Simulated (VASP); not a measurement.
# Si12NO22 (a cell with a defect) in VASP: a series of runs, part 3 of 3

VASP 6.6.1. Earlier steps stand in the parts before.

## Step 5: Single point, LDA

File INCAR:

```
SYSTEM = Si12NO22
PREC = Accurate
ENCUT = 520
EDIFF = 1E-6
ISMEAR = -1
SIGMA = 0.05
LREAL = Auto
LASPH = .TRUE.
NELM = 80
ALGO = Normal
ISIF = 2
LWAVE = .FALSE.
LCHARG = .FALSE.
NELECT = 184.0
NBANDS = 116
LUSENCCL = .FALSE.
```

File KPOINTS:

```
regular mesh
0
G
  2 2 2
  0 0 0
```

File POSCAR:

```
Si12NO22
1.0
   -2.4814000000      4.2979110000      5.4360000000
    4.9628000000      0.0000000000      5.4360000000
    4.9628000000      8.5958220000      0.0000000000
Si O N
12 22 1
Direct
    0.0968987400      0.5763453733      0.9581648898
    0.4152645244      0.9282196551      0.0352838894
    0.0054435181      0.0145187703      0.2577139503
    0.0397995147      0.6110270121      0.4555016644
    0.3886331318      0.9172997232      0.5256734478
   -0.0095555783      0.0037553575      0.7480236358
    0.6067852382      0.0685280436      0.1959468274
    0.9439998463      0.4341108969      0.2876296969
    0.5432285728      0.4908225677      0.5237410618
    0.5806655475      0.0414017814      0.6976287033
    0.9112503359      0.4233120261      0.8009721650
    0.5037802460      0.5022731020      0.0243329072
    0.3213386111      0.4965309622      0.9724971328
    0.1953795668      0.0267882036      0.1187932941
    0.9417338864      0.5511757898      0.1186979640
    0.5647662057      0.3065413734      0.1502360230
    0.9316187326      0.2092834014      0.3164502012
    0.5800640022      0.9951039522      0.0696532041
    0.1724356466      0.0260494527      0.6007779055
    0.9540163908      0.5548016740      0.6291896761
    0.5116425113      0.2825261789      0.6195625064
    0.9327329535      0.1968095410      0.8083533813
    0.5545333414      0.9279927808      0.5943667810
    0.8281265746      0.9747383997      0.2185616088
    0.7151032019      0.5330667761      0.3840501912
    0.4480777091     -0.0054222640      0.3499459255
    0.0610759489      0.8341709238      0.3993010799
    0.3887853487      0.6766563363      0.5698309217
    0.8065219348      0.9931112514      0.6991065549
    0.6872586791      0.5201224835      0.8769037287
    0.4333521941      0.0020037661      0.8589229556
    0.0541890623      0.8070800694      0.8701011064
    0.4524269747      0.6907214800      0.0890557213
    0.0694953728      0.4414409774      0.8705753880
    0.1074941968      0.4645104022      0.3522168687
```

Started as:

```bash
$ cat potpaw_LDA.64/Si/POTCAR potpaw_LDA.64/O/POTCAR potpaw_LDA.64/N/POTCAR > POTCAR
$ mpirun -np 1 vasp_std > vasp.out
```

Wall time 78 s (1 × NVIDIA H100 80GB with 1 thread of AMD EPYC 7R13 (Zen 3), shared host); peak memory 1.6 GiB.

Results (log left out):

```yaml
Free_energy: -301.4499 eV
Largest_force: 0.080 eV/Å
```

Forces in eV/Å, atoms in the order of the input:
```
Si  -0.016 -0.013  0.023
Si   0.021 -0.026  0.008
Si   0.005  0.011  0.005
Si  -0.012  0.012 -0.021
Si  -0.002 -0.020 -0.019
Si   0.016  0.002  0.000
Si  -0.016  0.017 -0.011
Si   0.047  0.013 -0.009
Si   0.025  0.011 -0.038
Si   0.006 -0.023  0.012
Si  -0.021 -0.027  0.006
Si   0.006  0.014 -0.005
O   -0.013  0.019 -0.013
O    0.010 -0.005  0.012
O    0.008 -0.022 -0.021
O   -0.002  0.018  0.020
O    0.025 -0.010 -0.018
O   -0.013 -0.011  0.014
O    0.029 -0.006  0.012
O   -0.005  0.001 -0.016
O   -0.030  0.035 -0.032
O    0.013 -0.002 -0.007
O   -0.020 -0.010  0.007
O   -0.022  0.010 -0.023
O   -0.052 -0.018  0.058
O   -0.018 -0.022  0.005
O    0.000  0.014  0.033
O    0.072  0.005  0.008
O   -0.005  0.016  0.007
O    0.026 -0.013  0.011
O    0.010  0.011 -0.015
O   -0.020  0.011  0.005
O    0.018  0.010 -0.015
O   -0.015  0.007  0.016
N   -0.054 -0.009  0.002
```

Levels at points of the mesh, in eV from the Fermi level:
```tsv
k point	band 88	band 89	band 90	band 91	band 92	band 93	band 94	band 95	band 96	band 97
(0.00, 0.00, 0.00)	-2.74	-2.63	-2.55	-2.09	-1.30	1.29	2.54	3.59	4.13	4.39
(0.50, 0.00, 0.00)	-2.61	-2.60	-2.43	-2.15	-1.28	1.84	2.46	3.56	4.03	5.01
(0.00, 0.50, 0.00)	-2.61	-2.58	-2.44	-2.08	-1.24	1.57	2.59	3.69	4.14	4.52
(0.50, 0.50, 0.00)	-2.61	-2.56	-2.42	-2.12	-1.24	1.95	2.54	3.59	4.16	5.00
(0.00, 0.00, 0.50)	-2.79	-2.61	-2.55	-2.05	-1.30	1.41	2.55	3.58	4.13	4.27
(0.50, 0.00, 0.50)	-2.64	-2.58	-2.43	-2.11	-1.28	1.85	2.47	3.60	4.06	4.85
(0.00, 0.50, 0.50)	-2.67	-2.57	-2.46	-2.04	-1.26	1.59	2.59	3.70	4.17	4.65
(0.50, 0.50, 0.50)	-2.57	-2.55	-2.42	-2.10	-1.25	1.93	2.53	3.58	4.17	5.03
```

Caveat: the k points lie up to 0.47 Å⁻¹ apart; the cell carries a net charge on a neutralising background, which shifts energy and pressure; the cell is charged against a uniform background, so pressure and absolute levels hang on convention.
